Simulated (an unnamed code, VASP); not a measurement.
## CuGe4: VASP beside the unnamed code

INCAR

```
SYSTEM = CuGe4
PREC = Accurate
ENCUT = 520
EDIFF = 1E-6
ISMEAR = 0
SIGMA = 0.1
LREAL = .False.
LASPH = .True.
NELM = 100
ALGO = Normal
ISIF = 2
LWAVE = .False.
LCHARG = .True.
LDIPOL = .True.
IDIPOL = 3
DIPOL = 0.5 0.5 0.328
GGA = PE
IVDW = 12
LELF = .True.
LVHAR = .True.
LVACPOTAV = .True.
NBANDS = 42
```

File KPOINTS:

```
Automatic mesh
0
Gamma
  9 9 1
  0 0 0
```

Contents of POSCAR:

```
CuGe4
1.0
    4.0303587907      0.0000000000      0.0000000000
   -2.0151793953      3.4903930991      0.0000000000
    0.0000000000      0.0000000000     21.5984135941
Ge Cu
4 1
Direct
    0.3333333333      0.6666666667      0.1851987871
    0.0000000000      0.0000000000      0.2232892486
    0.0000000000      0.0000000000      0.3443139717
    0.6666666667      0.3333333333      0.3795840634
    0.8888888889      0.4444444444      0.5092232143
```

Input for the unnamed code:

```yaml
crystal:
  lattice:
    - [4.0303587933, 0.0, 0.0]
    - [-2.0151793967, 3.4903931014, 0.0]
    - [0.0, 0.0, 21.5984134729]
  atoms:
    - { symbol: Ge, position: [0.3333333333, 0.6666666667, 0.1851987881] }
    - { symbol: Ge, position: [0.0, 0.0, 0.2232892499] }
    - { symbol: Ge, position: [0.0, 0.0, 0.3443139757] }
    - { symbol: Ge, position: [0.6666666667, 0.3333333333, 0.3795840599] }
    - { symbol: Cu, position: [0.8888888889, 0.4444444444, 0.5092232115] }
basis:
  ecutwfc: 420
kpoints:
  mp_grid: { grid: [9, 9, 1] }
hamiltonian:
  xc: pbe
  pseudopotentials: { kind: paw, paw: { folder: soft_1 } }
  dispersion: d3bj
scf:
  occupations: { method: gaussian, width: 0.1 }
output:
  forces: true
  eigenvalues: true
  write_density: true
  write_potential: true
  elf: true
  volumetric_format: npy
efield:
  axis: 3
  dipole_correction: true
  ramp_width: 0.04
```

Alike in both runs: task single point; functional PBE; dispersion D3(BJ); k mesh 9 × 9 × 1; occupations gaussian, width 0.1 eV; no spin polarisation.

|  | VASP | unnamed code |
| --- | --- | --- |
| version | VASP 6.6.1 | unnamed code |
| potentials or method | VASP PAW PBE potentials, release 64 (Ge_d, Cu) | scalar-relativistic, plane waves, PAW |
| plane-wave cutoff (eV) | 520 | 420 |
| valence electrons in the cell | 67 | 75 |

|  | VASP | unnamed code | unnamed code less VASP |
| --- | --- | --- | --- |
| gap on the k mesh at the Fermi level (eV) | none | none | - |
| rms of the force components (eV/Å) | 0.329 | 0.332 | +0.0024 |
| work function, face that differs most (eV) | 4.34 | 4.35 | +0.007 |

Atom by atom the forces differ by 0.002 eV/Å (rms over components). A gap of «none» marks a metal or a gap that the smearing closes. VASP's potentials hold 67 valence electrons a cell and the unnamed code's 75, so a difference there can come from the potentials and not from the codes. The unnamed code's warnings: xc potential rough in thin density.

Run times:

- unnamed code: 50 s of wall time on 1 thread of an Arm Neoverse V2, started by `dft run input.yaml --threads 1 --pin off --max-ram 3072MiB --backend cpu --events-out ev --progress --plain --runs-dir out`.

Each time is that of a single run on a shared host, so it is rough. A run may also have computed things that aren't shown. The unnamed code was a development build. These times show the scale of the cost.
